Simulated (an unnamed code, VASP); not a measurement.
KCl in VASP and in the unnamed code

INCAR

```
PREC = Accurate ; ENCUT = 520
EDIFF = 1E-6 ; ISMEAR = 0
SIGMA = 0.01 ; LREAL = False
LASPH = True ; NELM = 100
ALGO = Normal ; ISIF = 2
LWAVE = False ; LCHARG = True
GGA = CA ; LELF = True
LVHAR = True ; NBANDS = 24
```

Contents of KPOINTS:

```
regular mesh
0
Gamma
  6 6 4
```

The input POSCAR:

```
KCl
1.0
    4.3400788661      0.0000000000      0.0000000000
   -2.1700394331      3.7586185525      0.0000000000
    0.0000000000      0.0000000000      7.6359739997
K Cl
2 2
Direct
    0.0000000000      0.0000000000      0.0000000000
    0.0000000000      0.0000000000      0.5000000000
    0.3333333333      0.6666666667      0.2500000000
    0.6666666667      0.3333333333      0.7500000000
```

Input for the unnamed code:

```yaml
crystal:
  lattice:
    - [4.3400788661, 0.0, 0.0]
    - [-2.1700394331, 3.7586185525, 0.0]
    - [0.0, 0.0, 7.6359739997]
  atoms:
    - { symbol: K, position: [0.0, 0.0, 0.0] }
    - { symbol: K, position: [0.0, 0.0, 0.5] }
    - { symbol: Cl, position: [0.3333333333, 0.6666666667, 0.25] }
    - { symbol: Cl, position: [0.6666666667, 0.3333333333, 0.75] }
kpoints:
  mp_grid: { grid: [6, 6, 4] }
hamiltonian:
  xc: lda
scf:
  occupations: { method: fixed }
output:
  optics:
    e_range: [0.5, 6]
    de: 0.05
    sigma: 0.4
    scissors: 2.5
    scheme: gaussian
    bands: { spectra_wanted_up_to: 6 }
```

Alike in both runs: task single point; functional LDA; k mesh 6 × 6 × 4; no spin polarisation.

|  | VASP | unnamed code |
| --- | --- | --- |
| version | VASP 6.6.1 | unnamed code |
| potentials or method | VASP PAW LDA potentials, release 64 (K_sv, Cl) | plane waves, PAW |
| plane-wave cutoff (eV) | 520 | 420 |
| occupations | gaussian, width 0.01 eV | fixed |
| valence electrons in the cell | 32 | 32 |

```csv
,VASP,unnamed code,unnamed code less VASP
gap on the k mesh at the Fermi level (eV),4.69,4.68,-0.004
```

LDA's correlation is that of Perdew and Zunger in VASP and of Perdew and Wang (1992) in the unnamed code.

Time and hardware:

- unnamed code: 16 s of wall time on 4 threads of an Arm Neoverse N1, started by `dft run input.yaml --threads 4 --pin off --max-ram 3686MiB --backend cpu --events-out ev --progress --plain --runs-dir out`.

Each run was timed once on a shared host, so it is rough. A time includes anything else that the run computed. The unnamed code was a development build. These times show the scale of the cost.
